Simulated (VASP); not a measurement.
Here is a VASP 6.6.1 calculation.

File INCAR:

```
SYSTEM = ZnO
ALGO     = Normal         ! electronic algorithm
DIPOL    = 0.5 0.5 0.500
EDIFF    = 1E-6           ! SCF threshold, eV
ENCUT    = 520            ! plane-wave cutoff, eV
GGA      = PE             ! functional
GGA_COMPAT= .False.      
IDIPOL   = 3            
ISIF     = 2              ! what is computed and relaxed
ISMEAR   = 0              ! smearing method
LASPH    = .True.         ! aspherical terms in the spheres
LCHARG   = .False.        ! write CHGCAR
LDIPOL   = .True.       
LREAL    = .False.        ! projectors in reciprocal space
LWAVE    = .False.        ! write WAVECAR
NBANDS   = 16             ! bands
NELM     = 120            ! most SCF steps
NELMDL   = -8           
PREC     = Accurate       ! precision mode
SIGMA    = 0.02           ! smearing width, eV
```

KPOINTS

```
k-points
0
Gamma
  9 9 1
  0 0 0
```

The input POSCAR:

```
ZnO
1.0
    3.3670000000      0.0000000000      0.0000000000
   -1.6835000000      2.9159075345      0.0000000000
    0.0000000000      0.0000000000     28.0000000000
Zn O
1 1
Direct
    0.3333333333      0.6666666667      0.5000000000
    0.6666666667      0.3333333333      0.5000000000
```

Potentials or basis: VASP PAW PBE potentials, release 64 (Zn, O).

Launch:

```bash
$ cat potpaw_PBE.64/Zn/POTCAR potpaw_PBE.64/O/POTCAR > POTCAR
$ mpirun -np 1 vasp_std > vasp.out
```

Q: What does it give for the band gap on the k mesh?

A: 1.62 eV.

Timing: the PBE single point behind this (2 atoms in its input) needed 1.9 min on one MPI rank of Intel Xeon 8481C. The host was shared with other jobs.
